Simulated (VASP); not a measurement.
# Ti (P6_3/mmc) in VASP: a series of runs, part 2 of 2

VASP 6.6.1. The steps go on from the part before.

### Step 4. Vibrations by perturbation theory, PBEsol

File INCAR:

```
SYSTEM = Ti
PREC     = Accurate       ! precision mode
ENCUT    = 550            ! plane-wave cutoff, eV
EDIFF    = 1E-8           ! SCF threshold, eV
ISMEAR   = -1             ! smearing method
SIGMA    = 0.05           ! smearing width, eV
LREAL    = .FALSE.        ! projectors in reciprocal space
LASPH    = .TRUE.         ! aspherical terms in the spheres
NELM     = 300            ! most SCF steps
ALGO     = All            ! electronic algorithm
ISIF     = 2              ! what is computed and relaxed
LWAVE    = .FALSE.        ! write WAVECAR
LCHARG   = .TRUE.         ! write CHGCAR
GGA      = PS             ! functional
IBRION   = 8              ! ionic algorithm
NSW      = 1              ! ionic steps
GGA_COMPAT= .FALSE.      
ISEARCH  = 1            
KPAR     = 4
```

File KPOINTS:

```
Automatic mesh
0
G
  7 7 5
  0 0 0
```

File POSCAR:

```
Ti
1.0
    2.9500000000      0.0000000000      0.0000000000
   -1.4750000000      2.5547749412      0.0000000000
    0.0000000000      0.0000000000      4.6800000000
Ti
2
Direct
    0.6666666667      0.3333333333      0.7500000000
    0.3333333333      0.6666666667      0.2500000000
```

Potentials or basis: VASP PAW PBE potentials, release 64 (Ti_sv).

Run with:

```bash
> cat potpaw_PBE.64/Ti_sv/POTCAR > POTCAR
> mpirun -np 4 vasp_std > vasp.out
```

OUTCAR:

```text
SYSTEM = Ti
   PREC = Accurate
   ENCUT = 550
   EDIFF = 1E-8
   ISMEAR = -1
   LREAL = .FALSE.
   LASPH = .TRUE.
   NELM = 300
   ISIF = 2
   GGA = PS
   IBRION = 8
   NSW = 1

 ion  position               nearest neighbor table
   1  0.667  0.333  0.750-   2 2.89   2 2.89   2 2.89   2 2.89   2 2.89   2 2.89
   2  0.333  0.667  0.250-   1 2.89   1 2.89   1 2.89   1 2.89   1 2.89   1 2.89

  LATTYP: Found a hexagonal cell.
 ALAT       =     2.9500000000
 C/A-ratio  =     1.5864406780

  Lattice vectors:

 A1 = (   2.9500000000,   0.0000000000,   0.0000000000)
 A2 = (  -1.4750000000,   2.5547749412,   0.0000000000)
 A3 = (   0.0000000000,   0.0000000000,   4.6800000000)

Analysis of symmetry for initial positions (statically):
=====================================================================
 Subroutine PRICEL returns:
 Original cell was already a primitive cell.

 Routine SETGRP: Setting up the symmetry group for a
 hexagonal supercell.

 Subroutine GETGRP returns: Found 24 space group operations
 (whereof 12 operations were pure point group operations)
 out of a pool of 24 trial point group operations.

The static configuration has the point symmetry D_3d.
 The point group associated with its full space group is D_6h.

Analysis of symmetry for dynamics (positions and initial velocities):
=====================================================================
 Subroutine PRICEL returns:
 Original cell was already a primitive cell.

 Routine SETGRP: Setting up the symmetry group for a
 hexagonal supercell.

 Subroutine GETGRP returns: Found 24 space group operations
 (whereof 12 operations were pure point group operations)
 out of a pool of 24 trial point group operations.

The dynamic configuration has the point symmetry D_3d.
 The point group associated with its full space group is D_6h.

 Subroutine INISYM returns: Found 24 space group operations
 (whereof 12 operations are pure point group operations),
 and found     1 'primitive' translations

----------------------------------------------------------------------------------------

                                     Primitive cell

  volume of cell :      35.2712

  direct lattice vectors                    reciprocal lattice vectors
     2.950000000  0.000000000  0.000000000     0.338983051  0.195711956  0.000000000
    -1.475000000  2.554774941  0.000000000     0.000000000  0.391423911  0.000000000
     0.000000000  0.000000000  4.680000000     0.000000000  0.000000000  0.213675214

  length of vectors
     2.950000000  2.950000000  4.680000000     0.391423911  0.391423911  0.213675214
[... 143 lines left out ...]
      5     -24.6700      2.00000
      6     -24.6074      2.00000
[... 435 lines left out ...]
      5     -24.9286      2.00000
      6     -24.8717      2.00000
[... 8 lines left out ...]
     15       9.4447      0.00000
     16       9.9406      0.00000

------------------------ aborting loop because EDIFF is reached ----------------------------------------

  FORCE on cell =-STRESS in cart. coord.  units (eV):
  Direction    XX          YY          ZZ          XY          YZ          ZX
  --------------------------------------------------------------------------------------
  -------------------------------------------------------------------------------------
  Total       -1.2755773     -1.2755773     -1.1863937      0.0000000      0.0000000      0.0000000
  in kB      -57.9424483    -57.9424483    -53.8913308      0.0000000      0.0000000      0.0000000
  external PRESSURE =     -56.5920758 kB  Pullay stress =       0.0000000 kB

 VOLUME and BASIS-vectors are now :
 -----------------------------------------------------------------------------
  energy-cutoff  :      550.00
  volume of cell :       35.27
      direct lattice vectors                 reciprocal lattice vectors
     2.950000000  0.000000000  0.000000000     0.338983051  0.195711956  0.000000000
    -1.475000000  2.554774941  0.000000000     0.000000000  0.391423911  0.000000000
     0.000000000  0.000000000  4.680000000     0.000000000  0.000000000  0.213675214

 POSITION                                       TOTAL-FORCE (eV/Angst)
 -----------------------------------------------------------------------------------
      1.47500      0.85159      3.51000        -0.000000      0.000000      0.000000
     -0.00000      1.70318      1.17000         0.000000     -0.000000      0.000000
 -----------------------------------------------------------------------------------
    total drift:                               -0.000000      0.000000     -0.000000

  FREE ENERGIE OF THE ION-ELECTRON SYSTEM (eV)
  ---------------------------------------------------
  free  energy   TOTEN  =       -16.6453948995 eV

  energy  without entropy=      -16.6229219496  energy(sigma->0) =      -16.63415842

[... ionic steps 2 to 3 ...]

--------------------------------------- Ionic step        4  -------------------------------------------

------------------------ aborting loop because EDIFF is reached ----------------------------------------

[... ionic steps 5 to 5 ...]

--------------------------------------- Ionic step        6  -------------------------------------------

 Free energy of the ion-electron system (eV)
  ---------------------------------------------------
  ---------------------------------------------------
  free energy    TOTEN  =        -0.65605003 eV

  energy without entropy =       -0.65605003

------------------------ aborting loop because EDIFF is reached ----------------------------------------

 INTERNAL STRAIN TENSOR  FOR ION    1  DIRECTION 3   (eV/Angst):
 -----------------------------------------------------------------------------
     0.00891  0.00000  0.00000
     0.00000  0.00891  0.00000
    -0.00000  0.00000 -0.02547

 INTERNAL STRAIN TENSOR FOR ION    2 for displacements in x,y,z  (eV/Angst):
          X           Y           Z          XY          YZ          ZX
  --------------------------------------------------------------------------------
  x    -0.00000     0.00000     0.00000    -2.31920     0.00000     0.00000
  y    -2.31920     2.31920     0.00000     0.00000     0.00000     0.00000
  z     0.00000    -0.00000     0.00000     0.00000     0.00000     0.00000

 SECOND DERIVATIVES (NOT SYMMETRIZED)
 ------------------------------------
               1X          1Y          1Z          2X          2Y          2Z
  1X    -1.481741   -0.000000    0.000000    1.481741   -0.000000    0.000000
  1Y     0.000000   -1.481741    0.000000    0.000000    1.481741    0.000000
  1Z    -0.000000    0.000000   -1.557681    0.000000   -0.000000    1.557681
  2X     1.481741   -0.000000    0.000000   -1.481741   -0.000000    0.000000
  2Y     0.000000    1.481741    0.000000    0.000000   -1.481741    0.000000
  2Z     0.000000   -0.000000    1.557681   -0.000000    0.000000   -1.557681

 Eigenvectors and eigenvalues of the dynamical matrix
 ----------------------------------------------------

   1 f  =    3.987751 THz    25.055776 2PiTHz  133.017040 cm-1    16.492004 meV
             X         Y         Z           dx          dy          dz
      1.475000  0.851592  3.510000    -0.000000    0.000000   -0.707107
     -0.000000  1.703183  1.170000     0.000000    0.000000    0.707107
[... 11 lines left out ...]
   4 f  =    0.000000 THz     0.000000 2PiTHz    0.000000 cm-1     0.000000 meV
             X         Y         Z           dx          dy          dz
      1.475000  0.851592  3.510000     0.000000   -0.000000    0.707107
     -0.000000  1.703183  1.170000    -0.000000    0.000000    0.707107

   5 f/i=    0.000000 THz     0.000000 2PiTHz    0.000002 cm-1     0.000000 meV
             X         Y         Z           dx          dy          dz
      1.475000  0.851592  3.510000     0.640023    0.300618    0.000000
     -0.000000  1.703183  1.170000     0.640023    0.300618    0.000000

   6 f/i=    0.000000 THz     0.000000 2PiTHz    0.000003 cm-1     0.000000 meV
             X         Y         Z           dx          dy          dz
      1.475000  0.851592  3.510000    -0.300618    0.640023    0.000000
     -0.000000  1.703183  1.170000    -0.300618    0.640023    0.000000

--------------------------------------------------------------------------------------------------------

 ELASTIC MODULI CONTR FROM IONIC RELAXATION (kBar)
 Direction    XX          YY          ZZ          XY          YZ          ZX
 --------------------------------------------------------------------------------
 XX        -164.8896    164.8896      0.0000      0.0000     -0.0000      0.0000
 YY         164.8896   -164.8896      0.0000     -0.0000      0.0000      0.0000
 ZZ           0.0000      0.0000      0.0000      0.0000      0.0000      0.0000
 XY           0.0000     -0.0000      0.0000   -164.8896      0.0000      0.0000
 YZ          -0.0000      0.0000      0.0000      0.0000     -0.0000      0.0000
 ZX           0.0000      0.0000      0.0000      0.0000      0.0000      0.0000
 --------------------------------------------------------------------------------
```

Wall time 70 s (4 MPI ranks of Intel Xeon Platinum 8375C at 2.90GHz (Ice Lake), shared host); peak memory 0.24 GiB.

Results:

```yaml
Highest_phonon_frequency_at_Γ: 133 cm⁻¹
```

Phonon frequencies in cm⁻¹ (negative: imaginary):
| q point | frequencies |
| --- | --- |
| (0.000, 0.000, 0.000) | 0 0 0 130 130 133 |

Caveat: the cell stands under pressure or tension, which shifts response properties; the PAW data sets were made with another functional, which shifts forces and pressure a little.
